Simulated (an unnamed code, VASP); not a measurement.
# One calculation of WS2, two programs

```
W S
1.0
     3.24392    0.00000    0.00000
    -1.62196    2.75423    0.00000
     0.00000    0.00000   30.83257
W S
1 2
Direct
  0.33262 0.66525 0.29190
  0.66702 0.33404 0.34213
  0.66702 0.33404 0.24167
```

Change from the starting cell: uniaxial_x strain +2.0%.

Alike in both runs: task single point; functional HSE06; k mesh 6 × 6 × 1; no spin polarisation.

|  | VASP | unnamed code |
| --- | --- | --- |
| version | VASP 6.6.1 | unnamed code |
| potentials or method | VASP PAW PBE potentials, release 64 (W_sv, S) | plane waves, PAW |
| plane-wave cutoff (eV) | 520 | 420 |
| occupations | gaussian, width 0.01 eV | fixed |
| valence electrons in the cell | 26 | 26 |

```csv
,VASP,unnamed code,unnamed code less VASP
gap on the k mesh at the Fermi level (eV),2.05,2.03,-0.016
rms of the force components (eV/Å),0.116,0.090,-0.0260
```

Atom by atom the forces differ by 0.026 eV/Å (rms over components). The unnamed code's warnings: stress exchange threshold loose, stress scf threshold loose.

Spin-orbit coupling is off throughout.

How long it took:

- unnamed code: 27 s of wall time on 1 NVIDIA H100 GPU, with 2 threads of an AMD EPYC 7R13 (Zen 3).

Each run was timed once on a host shared with other jobs, which can slow it. A time includes anything else that the run computed. The unnamed code was a development build. These times show the scale of the cost.
